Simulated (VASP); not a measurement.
# SrAlO (P-6m2) in VASP: further runs, part 2 of 2

VASP 6.6.1.

**3. Single point, PBE**

This run uses another cell than the first one, of 20.15 Å³/atom.

File INCAR:

```
ALGO     = Normal         # electronic algorithm
EDIFF    = 1E-6           # SCF threshold, eV
ENCUT    = 600            # plane-wave cutoff, eV
GGA      = PE             # functional
GGA_COMPAT= False        
ISIF     = 2              # what is computed and relaxed
ISMEAR   = 0              # smearing method
LASPH    = True           # aspherical terms in the spheres
LCHARG   = False          # write CHGCAR
LREAL    = False          # projectors in reciprocal space
LWAVE    = False          # write WAVECAR
NBANDS   = 16             # bands
NELM     = 120            # most SCF steps
PREC     = Accurate       # precision mode
SIGMA    = 0.2            # smearing width, eV
```

File KPOINTS:

```
k-points
0
Gamma
  6 6 5
```

File POSCAR:

```
SrAlO
1.0
    3.7022714852     -0.0000000026      0.0000000000
   -1.8511357403      3.2062611592      0.0000000000
    0.0000000000      0.0000000000      5.0925372162
Sr Al O
1 1 1
Direct
    0.6666666667      0.3333333333      0.0000000000
    0.3333333333      0.6666666667      0.5000000000
    0.0000000000      0.0000000000      0.5000000000
```

Potentials or basis: VASP PAW PBE potentials, release 64 (Sr_sv, Al, O).

The run is started by

```sh
$ cat potpaw_PBE.64/Sr_sv/POTCAR potpaw_PBE.64/Al/POTCAR potpaw_PBE.64/O/POTCAR > POTCAR
$ mpirun -np 1 vasp_std > vasp.out
```

Run time: 22 s. Hardware: 1 thread of Intel Xeon (Emerald Rapids), shared host; peak memory 0.2 GiB.

Results (log left out):

```yaml
Free_energy: -13.0659 eV
Pressure: 0.1 GPa
Band_gap_on_the_k_mesh: zero (an odd number of electrons rules out a gap without spin polarisation)
```

Stress tensor (GPa, compression positive):
```
0.03 0.00 0.00
0.00 0.03 0.00
0.00 0.00 0.29
```

Levels at points of the mesh, in eV from the Fermi level:
```
           k point  band 5  band 6  band 7  band 8  band 9  band 10  band 11  band 12  band 13  band 14
(0.00, 0.00, 0.00)  -17.38   -4.61   -4.61   -4.55   -4.15    -0.20     2.55     3.20     3.20     5.22
(0.50, 0.00, 0.00)  -17.52   -7.09   -5.00   -4.29   -0.76     0.36     0.54     2.18     3.95     5.30
```

**4. Relaxation of cell and atoms, PBE**

This run uses another cell than the first one, of 20.55 Å³/atom.

File INCAR:

```
SYSTEM = SrAlO
PREC = Accurate
ENCUT = 600
EDIFF = 1E-7
ISMEAR = 0
SIGMA = 0.2
LREAL = .FALSE.
LASPH = .TRUE.
NELM = 120
ALGO = Normal
ISIF = 3
LWAVE = .FALSE.
LCHARG = .FALSE.
GGA = PE
IBRION = 2
NSW = 36
EDIFFG = -0.08
GGA_COMPAT = .FALSE.
NELMIN = 4
```

File KPOINTS:

```
Automatic mesh
0
G
  6 6 4
  0 0 0
```

File POSCAR:

```
SrAlO
1.0
    3.9150777700      0.0000000000      0.0000000000
   -1.9575388900      3.3905568100      0.0000000000
    0.0000000000      0.0000000000      4.6436300200
Sr Al O
1 1 1
Direct
    0.6666666700      0.3333333300      0.0000000000
    0.0000000000      0.0000000000      0.5000000000
    0.3333333300      0.6666666700      0.5000000000
```

Potentials or basis: VASP PAW PBE potentials, release 64 (Sr_sv, Al, O).

The run is started by

```sh
$ cat potpaw_PBE.64/Sr_sv/POTCAR potpaw_PBE.64/Al/POTCAR potpaw_PBE.64/O/POTCAR > POTCAR
$ mpirun -np 1 vasp_std > vasp.out
```

OUTCAR:

```text
SYSTEM = SrAlO
   PREC = Accurate
   ENCUT = 600
   EDIFF = 1E-7
   ISMEAR = 0
   LREAL = .FALSE.
   LASPH = .TRUE.
   NELM = 120
   ISIF = 3
   GGA = PE
   IBRION = 2
   NSW = 36
   EDIFFG = -0.08
   NELMIN = 4

 ion  position               nearest neighbor table
   1  0.667  0.333  0.000-   3 3.24   3 3.24   2 3.24   2 3.24   3 3.24   3 3.24   2 3.24   2 3.24
                             2 3.24   2 3.24   3 3.24   3 3.24
   2  0.000  0.000  0.500-   3 2.26   3 2.26   3 2.26   1 3.24   1 3.24   1 3.24   1 3.24   1 3.24
                             1 3.24
   3  0.333  0.667  0.500-   2 2.26   2 2.26   2 2.26   1 3.24   1 3.24   1 3.24   1 3.24   1 3.24
                             1 3.24

  LATTYP: Found a hexagonal cell.
 ALAT       =     3.9150777700
 C/A-ratio  =     1.1860888322

  Lattice vectors:

 A1 = (   3.9150777700,   0.0000000000,   0.0000000000)
 A2 = (  -1.9575388900,   3.3905568100,   0.0000000000)
 A3 = (   0.0000000000,   0.0000000000,   4.6436300200)

Analysis of symmetry for initial positions (statically):
=====================================================================
 Subroutine PRICEL returns:
 Original cell was already a primitive cell.

 Routine SETGRP: Setting up the symmetry group for a
 hexagonal supercell.

[... 160 lines left out ...]
 Free energy of the ion-electron system (eV)
  ---------------------------------------------------
  ext. energy  EPLUGINS =         0.00000000
  ---------------------------------------------------
  free energy    TOTEN  =       -12.99738937 eV

  energy without entropy =      -12.96288638  energy(sigma->0) =      -12.98013787

------------------------ aborting loop because EDIFF is reached ----------------------------------------

  FORCE on cell =-STRESS in cart. coord.  units (eV):
  Direction    XX          YY          ZZ          XY          YZ          ZX
  --------------------------------------------------------------------------------------
  -------------------------------------------------------------------------------------
  Total       -0.8016547     -0.8016547      0.3383836      0.0000000     -0.0000000      0.0000000
  in kB      -20.8366988    -20.8366988      8.7953047      0.0000000     -0.0000000      0.0000000
  external PRESSURE =     -10.9593643 kB  Pullay stress =       0.0000000 kB
[... 135 lines left out ...]
--------------------------------------- Ionic step        5  -------------------------------------------

 number of electron      19.0000000 magnetization

 Free energy of the ion-electron system (eV)
  ---------------------------------------------------
  ext. energy  EPLUGINS =         0.00000000
  ---------------------------------------------------
  free energy    TOTEN  =       -13.05800623 eV

  energy without entropy =      -13.01469765  energy(sigma->0) =      -13.03635194

 E-fermi :   4.5049     XC(G=0):  -9.4043

 val. band max:        4.4689871117   @ k =   0.3333  -0.0000   0.2500
 cond. band min:       4.5106623954   @ k =   0.3333   0.3333   0.0000
 fundamental gap:      0.0416752837
 Fermi energy:         4.5049293499

 k-point     1 :       0.0000    0.0000    0.0000
  band No.  band energies     occupation
      1     -31.1340      2.00000
      2     -14.4501      2.00000
      3     -13.2978      2.00000
      4     -12.8927      2.00000
      5     -12.8927      2.00000
      6      -0.0730      2.00000
      7      -0.0730      2.00000
      8      -0.0016      2.00000
      9       0.3224      2.00000
     10       4.3259      1.79443
     11       7.0699      0.00000
     12       7.6715      0.00000
     13       7.6715      0.00000
[... 348 lines left out ...]
  FREE ENERGIE OF THE ION-ELECTRON SYSTEM (eV)
  ---------------------------------------------------
  free  energy   TOTEN  =       -13.0580062314 eV

  energy  without entropy=      -13.0146976459  energy(sigma->0) =      -13.03635194

 reached required accuracy - stopping structural energy minimisation
```

Wall time 66 s (1 thread of Intel Xeon 8481C, shared host); peak memory 0.22 GiB.

What came out:

* Free energy: -13.0580 eV
* Relaxed volume: 20.20 Å³/atom
* Relaxed cell: a = 3.721 Å, b = 3.721 Å, c = 5.055 Å, α = 90.00°, β = 90.00°, γ = 120.00°
* Space group after relaxing (to 0.1 Å): P-6m2 (No. 187)
* Energy gained by relaxing: 20.2 meV/atom
* Ionic steps: 5
* Pressure after relaxing: -0.1 GPa
* Band gap on the k mesh: zero (an odd number of electrons rules out a gap without spin polarisation)

Step by step:
| step | energy change (eV) | largest force (eV/Å) | pressure (GPa) | volume (Å³) |
| --- | --- | --- | --- | --- |
| 1 | 0.0000 | 0.0000 | -1.10 | 61.64 |
| 2 | -0.0175 | 0.0000 | -0.05 | 60.39 |
| 3 | -0.0245 | 0.0000 | 1.18 | 59.07 |
| 4 | -0.0390 | 0.0000 | 0.80 | 59.49 |
| 5 | -0.0606 | 0.0000 | -0.11 | 60.61 |

Final structure:
```
Sr Al O
1.0
     3.72103    0.00000    0.00000
    -1.86052    3.22251    0.00000
     0.00000    0.00000    5.05467
Sr Al O
1 1 1
Direct
  0.66667 0.33333 0.00000
  0.00000 0.00000 0.50000
  0.33333 0.66667 0.50000
```

**5. Overview**

| task | cell | k mesh | gap on the mesh (eV) | pressure (GPa) | relaxed volume (Å³/atom) |
| --- | --- | --- | --- | --- | --- |
| relaxation of cell and atoms | relaxed from a = 4.175, b = 4.175, c = 4.050 Å, angles 90.0, 90.0, 120.0°, 3 atoms | 5 × 5 × 5 | none | -0.4 | 20.27 |
| single point | a = 3.702, b = 3.702, c = 5.093 Å, angles 90.0, 90.0, 120.0°, 3 atoms | 6 × 6 × 5 | none | 0.1 | - |
| relaxation of cell and atoms | relaxed from a = 3.915, b = 3.915, c = 4.644 Å, angles 90.0, 90.0, 120.0°, 3 atoms | 6 × 6 × 4 | none | -0.1 | 20.20 |

Alike in all rows: level PBE; potentials or basis VASP PAW PBE potentials, release 64 (Sr_sv, Al, O); no spin polarisation; cutoff (eV) 600; smearing gaussian 0.2 eV.

Caveats: a cell axis changed by over 15 % at a fixed basis, so the end point is rough (at least some runs).

Absolute energies hang on the potentials; compare differences alone.

The gap in the log of VASP goes by the Fermi energy; the results here count the filled bands.